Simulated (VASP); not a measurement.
# Si (I4_1/amd) in VASP: single point with HSE06

Aim: the single point of Si with HSE06.

All numbers are computed with VASP 6.6.1; they aren't measurements. Logs are shortened: lines on timing, memory, paths and dates and some standing lists are left out, and cuts for length are marked.

## (1) The cell of the first run

The structure is tetragonal, space group I4_1/amd (No. 141). The conventional cell has a = 3.826 Å, b = 3.826 Å, c = 5.515 Å, α = 90.00°, β = 90.00°, γ = 90.00°. Within 3.1 Å of Si (site symmetry -4m2) lie 4 Si at 2.36 Å.

## (2) Single point, HSE06

File POSCAR:

```
Si
1.0
    0.0000000000      2.7055485926      2.7575828873
    2.7055485926      0.0000000000      2.7575828873
    2.7055485926      2.7055485926      0.0000000000
Si
2
Direct
    0.0000000000      0.0000000000      0.0000000000
    0.2500000000      0.2500000000      0.2500000000
```

File INCAR.step1:

```
  ALGO = Normal
  EDIFF = 1E-5
  ENCUT = 400
  GGA = PE
  GGA_COMPAT = False
  ISIF = 2
  ISMEAR = 0
  LASPH = True
  LCHARG = False
  LREAL = False
  LWAVE = True
  NBANDS = 11
  NELM = 120
  PREC = Accurate
  SIGMA = 0.01
```

File INCAR.step2:

```
  ALGO = Normal
  EDIFF = 1E-6
  ENCUT = 400
  GGA = PE
  GGA_COMPAT = False
  HFSCREEN = 0.2079
  ISIF = 2
  ISMEAR = 0
  ISTART = 1
  LASPH = True
  LCHARG = False
  LHFCALC = True
  LREAL = False
  LWAVE = False
  NBANDS = 11
  NELM = 120
  PREC = Accurate
  PRECFOCK = Normal
  SIGMA = 0.01
```

File KPOINTS:

```
k-points
0
Gamma
  6 6 6
```

Potentials or basis: VASP PAW PBE potentials, release 64 (Si).

The run is started by

```sh
$ cat potpaw_PBE.64/Si/POTCAR > POTCAR
$ cp INCAR.step1 INCAR
$ mpirun -np 1 vasp_std > vasp.out
$ cp INCAR.step2 INCAR
$ mpirun -np 1 vasp_std > vasp.out
```

OUTCAR:

```text
EDIFF = 1E-6
   ENCUT = 400
   GGA = PE
   HFSCREEN = 0.2079
   ISIF = 2
   ISMEAR = 0
   ISTART = 1
   LASPH = True
   LHFCALC = True
   LREAL = False
   NELM = 120
   PREC = Accurate
   PRECFOCK = Normal

 ion  position               nearest neighbor table
   1  0.000  0.000  0.000-   2 2.36   2 2.36   2 2.36   2 2.36
   2  0.250  0.250  0.250-   1 2.36   1 2.36   1 2.36   1 2.36

  LATTYP: Found a body centered tetragonal cell.
 ALAT       =     3.8262235133
 C/A-ratio  =     1.4414123366

  Lattice vectors:

 A1 = (  -2.7055485926,   0.0000000000,   2.7575828873)
 A2 = (   2.7055485926,   0.0000000000,   2.7575828873)
 A3 = (   0.0000000000,   2.7055485926,  -2.7575828873)

Analysis of symmetry for initial positions (statically):
=====================================================================
 Subroutine PRICEL returns:
 Original cell was already a primitive cell.

 Routine SETGRP: Setting up the symmetry group for a
 body centered tetragonal supercell.

 Subroutine GETGRP returns: Found 16 space group operations
 (whereof  8 operations were pure point group operations)
 out of a pool of 16 trial point group operations.

The static configuration has the point symmetry D_2d.
 The point group associated with its full space group is D_4h.

Analysis of symmetry for dynamics (positions and initial velocities):
=====================================================================
 Subroutine PRICEL returns:
 Original cell was already a primitive cell.

 Routine SETGRP: Setting up the symmetry group for a
 body centered tetragonal supercell.

 Subroutine GETGRP returns: Found 16 space group operations
 (whereof  8 operations were pure point group operations)
 out of a pool of 16 trial point group operations.

The dynamic configuration has the point symmetry D_2d.
 The point group associated with its full space group is D_4h.

 Subroutine INISYM returns: Found 16 space group operations
 (whereof  8 operations are pure point group operations),
 and found     1 'primitive' translations

----------------------------------------------------------------------------------------

                                     Primitive cell

  volume of cell :      40.3710

  direct lattice vectors                    reciprocal lattice vectors
     0.000000000  2.705548593  2.757582887    -0.184805404  0.184805404  0.181318213
     2.705548593  0.000000000  2.757582887     0.184805404 -0.184805404  0.181318213
     2.705548593  2.705548593  0.000000000     0.184805404  0.184805404 -0.181318213

  length of vectors
     3.863192536  3.863192536  3.826223513     0.318091761  0.318091761  0.318091761

  position of ions in fractional coordinates (direct lattice)
     0.000000000  0.000000000  0.000000000
     0.250000000  0.250000000  0.250000000

  ion indices of the primitive-cell ions
   primitive index   ion index
                 1           1
                 2           2

----------------------------------------------------------------------------------------

 KPOINTS: k-points

Automatic generation of k-mesh.
 Grid dimensions read from file:
 generate k-points for:    6    6    6

 Generating k-lattice:

  Cartesian coordinates                     Fractional coordinates (reciprocal lattice)
    -0.030800901  0.030800901  0.030219702     0.166666667  0.000000000  0.000000000
     0.030800901 -0.030800901  0.030219702     0.000000000  0.166666667  0.000000000
     0.030800901  0.030800901 -0.030219702     0.000000000  0.000000000  0.166666667

  Length of vectors
     0.053015294  0.053015294  0.053015294

  Shift w.r.t. Gamma in fractional coordinates (k-lattice)
     0.000000000  0.000000000  0.000000000

 Subroutine IBZKPT returns following result:
 ===========================================

 Found     30 irreducible k-points:

 Following reciprocal coordinates:
            Coordinates               Weight
  0.000000  0.000000  0.000000      1.000000
  0.166667  0.000000  0.000000      8.000000
  0.333333 -0.000000  0.000000      8.000000
  0.500000  0.000000  0.000000      4.000000
  0.166667  0.166667  0.000000      2.000000
  0.333333  0.166667  0.000000      8.000000
[... 16 lines left out ...]
  0.333333  0.000000  0.333333      4.000000
  0.500000  0.000000  0.333333     16.000000
 [... further k-points ...]
   k-points           NKPTS =     30   k-points in BZ     NKDIM =    216   number of bands    NBANDS=     11
   number of dos      NEDOS =    301   number of ions     NIONS =      2
   total plane-waves  NPLWV =  21952
   dimension x,y,z NGX =    28 NGY =   28 NGZ =   28
   dimension x,y,z NGXF=    56 NGYF=   56 NGZF=   56
   ions per type =               2
   NGX,Y,Z   is equivalent  to a cutoff of  12.05, 12.05, 12.17 a.u.
   NGXF,Y,Z  is equivalent  to a cutoff of  24.10, 24.10, 24.33 a.u.
 SYSTEM =  unknown system
   PREC   = accura    normal or accurate (medium, high low for compatibility)
   ISTART =      1    job   : 0-new  1-cont  2-samecut
   ICHARG =      0    charge: 1-file 2-atom 10-const
   ISPIN  =      1    spin polarized calculation?
   LNONCOLLINEAR =      F non collinear calculations
   LSORBIT =      F    spin-orbit coupling
   LASPH  =      T    aspherical Exc in radial PAW
   ENCUT  =  400.0 eV  29.40 Ry    5.42 a.u.   6.30  6.30  6.24*2*pi/ulx,y,z
   NELM   =    120;   NELMIN=  2; NELMDL=  0     # of ELM steps
   EDIFF  = 0.1E-05   stopping-criterion for ELM
   LREAL  =      F    real-space projection
   EDIFFG = 0.1E-04   stopping-criterion for IOM
   NSW    =      0    number of steps for IOM
   IBRION =     -1    ionic relax: 0-MD 1-quasi-New 2-CG
   NFREE  =      0    steps in history (QN), initial steepest desc. (CG)
   ISIF   =      2    stress and relaxation
   ISYM   =      3    0-nonsym 1-usesym 2-fastsym
   POTIM  = 0.5000    time-step for ionic-motion
   TEBEG  =    0.0;   TEEND  =   0.0 temperature during run
   PSTRESS=    0.0 pullay stress
   NELECT =       8.0000    total number of electrons
   NUPDOWN=      -1.0000    fix difference up-down
   EMIN   =  10.00;   EMAX   =-10.00  energy-range for DOS
   EFERMI =   0.00;   METHOD = LEGACY
   ISMEAR =     0;   SIGMA  =   0.01  broadening in eV -4-tet -1-fermi 0-gaus
   EFERMI_NEDOS =   21; number of points for ismear=-14 and -15
   IALGO  =     38    algorithm
   IMIX   =      1    mixing-type and parameters
     AMIX     =   0.40;   BMIX     =  1.00
     AMIX_MAG =   1.60;   BMIX_MAG =  1.00
  volume/ion in A,a.u.               =      20.19       136.22
  Fermi-wavevector in a.u.,A,eV,Ry     =   0.954440  1.803629 12.394292  0.910955
  Thomas-Fermi vector in A             =   2.083186
   LORBIT       =      0    0 simple, 1 ext, 2 COOP (PROOUT), +10 PAW based schemes
   GGA     = PE    functional components
   LHFCALC =     T    Hartree Fock is set to
   PRECFOCK=normal    Normal, Fast or Accurate (Low or Medium for compatibility)
   ENCUT4O =  -1.0   cutoff for four orbital integrals eV
   NKREDX  =     1    reduce k-point grid by
   NKREDY  =     1    reduce k-point grid by
   NKREDZ  =     1    reduce k-point grid by
   AEXX    =    0.2500 exact exchange contribution
   HFSCREEN=    0.2079 screening length (either q_TF or 0.3 A-1)
   HFSCREENC=   0.2079 screening length for correlation (either q_TF or 0.3 A-1)
   ENCUTFOCK=  -1.0 apply spherical cutoff to Coloumb kernel
   IVDW    =     0    specifies the selected vdW correction
   LEPSILON=     F    determine dielectric tensor
   LRPA    =     F    only Hartree local field effects (RPA)
 non-spin polarized calculation
 Gauss-broadening in eV      SIGMA  =   0.01
  energy-cutoff  :      400.00
  volume of cell :       40.37
 maximum number of plane-waves:       750
 NGX is ok and might be reduce to    28

 number of electron       8.0000001 magnetization

 Free energy of the ion-electron system (eV)
  ---------------------------------------------------
  ext. energy  EPLUGINS =         0.00000000
  ---------------------------------------------------
  free energy    TOTEN  =       -12.52918170 eV

  energy without entropy =      -12.52918170  energy(sigma->0) =      -12.52918170

 E-fermi :   5.4897     XC(G=0):  -7.8230

 val. band max:        5.4421133989   @ k =   0.0000   0.0000   0.0000
 cond. band min:       6.6499094672   @ k =   0.5000   0.0000   0.5000
 fundamental gap:      1.2077960683
 Fermi energy:         5.4896710678

 k-point     1 :       0.0000    0.0000    0.0000
  band No.  band energies     occupation
      1      -7.8332      2.00000
      2       5.2970      2.00000
      3       5.4421      2.00000
      4       5.4421      2.00000
      5       8.6945      0.00000
      6       8.6945      0.00000
      7       8.7631      0.00000
      8       9.6109      0.00000
      9      13.9868      0.00000
     10      14.1558      0.00000
     11      14.3585      0.00000

 k-point     2 :       0.1667    0.0000    0.0000
  band No.  band energies     occupation
      1      -7.4354      2.00000
      2       2.8440      2.00000
      3       4.8612      2.00000
      4       4.9879      2.00000
      5       8.4709      0.00000
      6       9.3911      0.00000
      7       9.4116      0.00000
      8      11.7668      0.00000
      9      13.3574      0.00000
     10      13.5917      0.00000
     11      15.3767      0.00000

 k-point     3 :       0.3333   -0.0000    0.0000
  band No.  band energies     occupation
      1      -6.3152      2.00000
      2      -0.4496      2.00000
      3       4.2284      2.00000
      4       4.4041      2.00000
      5       7.8349      0.00000
      6       9.6631      0.00000
      7       9.7795      0.00000
      8      14.2269      0.00000
      9      14.4133      0.00000
     10      14.4514      0.00000
     11      15.5222      0.00000

 k-point     4 :       0.5000    0.0000    0.0000
  band No.  band energies     occupation
      1      -5.2619      2.00000
      2      -2.2754      2.00000
      3       3.9926      2.00000
      4       4.1895      2.00000
      5       7.5917      0.00000
      6       9.4715      0.00000
      7       9.6164      0.00000
      8      14.0060      0.00000
      9      17.0684      0.00000
     10      17.2715      0.00000
     11      17.7601      0.00000

 k-point     5 :       0.1667    0.1667    0.0000
  band No.  band energies     occupation
      1      -7.3112      2.00000
      2       3.1184      2.00000
      3       4.2000      2.00000
      4       4.2000      2.00000
      5       7.8561      0.00000
      6      10.5221      0.00000
      7      10.5749      0.00000
      8      10.5749      0.00000
      9      12.7916      0.00000
     10      14.9139      0.00000
     11      16.0062      0.00000
[... 211 lines left out ...]
 k-point    21 :      -0.1667    0.3333    0.1667
  band No.  band energies     occupation
      1      -5.2850      2.00000
      2      -0.8353      2.00000
      3       1.4817      2.00000
      4       2.9858      2.00000
      5       8.9354      0.00000
      6       9.8703      0.00000
      7      10.6501      0.00000
      8      13.3925      0.00000
      9      15.4617      0.00000
     10      16.6844      0.00000
     11      19.4866      0.00000

 k-point    22 :      -0.3333    0.5000    0.1667
  band No.  band energies     occupation
      1      -3.1626      2.00000
      2      -3.1626      2.00000
      3       1.5058      2.00000
      4       1.5058      2.00000
      5       9.0046      0.00000
      6       9.0046      0.00000
      7      13.1840      0.00000
      8      13.1840      0.00000
      9      17.1653      0.00000
     10      17.1653      0.00000
     11      19.6032      0.00000

 k-point    23 :       0.3333    0.0000    0.3333
  band No.  band energies     occupation
      1      -5.7101      2.00000
      2      -0.0589      2.00000
      3       2.7127      2.00000
      4       2.7398      2.00000
      5       6.6574      0.00000
      6       8.0562      0.00000
      7      13.5545      0.00000
      8      13.9339      0.00000
      9      16.2003      0.00000
     10      16.6248      0.00000
     11      19.6527      0.00000

 k-point    24 :       0.5000    0.0000    0.3333
  band No.  band energies     occupation
      1      -4.4155      2.00000
      2      -1.8175      2.00000
      3       1.4649      2.00000
      4       2.5657      2.00000
      5       7.0257      0.00000
      6       8.7567      0.00000
      7      13.7206      0.00000
      8      14.1489      0.00000
      9      17.0719      0.00000
     10      17.5341      0.00000
     11      18.9596      0.00000

 [... further k-points ...]

------------------------ aborting loop because EDIFF is reached ----------------------------------------

  FORCE on cell =-STRESS in cart. coord.  units (eV):
  Direction    XX          YY          ZZ          XY          YZ          ZX
  --------------------------------------------------------------------------------------
  -------------------------------------------------------------------------------------
  Total        0.0215553      0.0215553     -0.5080002      0.0000000      0.0000000     -0.0000000
  in kB        0.8554504      0.8554504    -20.1606818      0.0000000      0.0000000     -0.0000000
  external PRESSURE =      -6.1499270 kB  Pullay stress =       0.0000000 kB

 VOLUME and BASIS-vectors are now :
 -----------------------------------------------------------------------------
  energy-cutoff  :      400.00
  volume of cell :       40.37
      direct lattice vectors                 reciprocal lattice vectors
     0.000000000  2.705548593  2.757582887    -0.184805404  0.184805404  0.181318213
     2.705548593  0.000000000  2.757582887     0.184805404 -0.184805404  0.181318213
     2.705548593  2.705548593  0.000000000     0.184805404  0.184805404 -0.181318213

 POSITION                                       TOTAL-FORCE (eV/Angst)
 -----------------------------------------------------------------------------------
      0.00000      0.00000      0.00000        -0.000000     -0.000000     -0.000000
      1.35277      1.35277      1.37879         0.000000      0.000000      0.000000
 -----------------------------------------------------------------------------------
    total drift:                                0.000012     -0.000002     -0.000000

  FREE ENERGIE OF THE ION-ELECTRON SYSTEM (eV)
  ---------------------------------------------------
  free  energy   TOTEN  =       -12.5291817041 eV

  energy  without entropy=      -12.5291817041  energy(sigma->0) =      -12.52918170
```

Wall time 22 min (1 thread of Oxide Virtual Turin-like, shared host); peak memory 0.21 GiB.

What came out:

| Quantity | Value |
| --- | --- |
| Free energy | -12.5292 eV |
| Pressure | -0.6 GPa |
| Band gap on the k mesh | 1.21 eV (least direct gap 3.25 eV) |

Caveat: the PAW data sets were made with another functional, which shifts forces and pressure a little. A k mesh can miss the band edges.
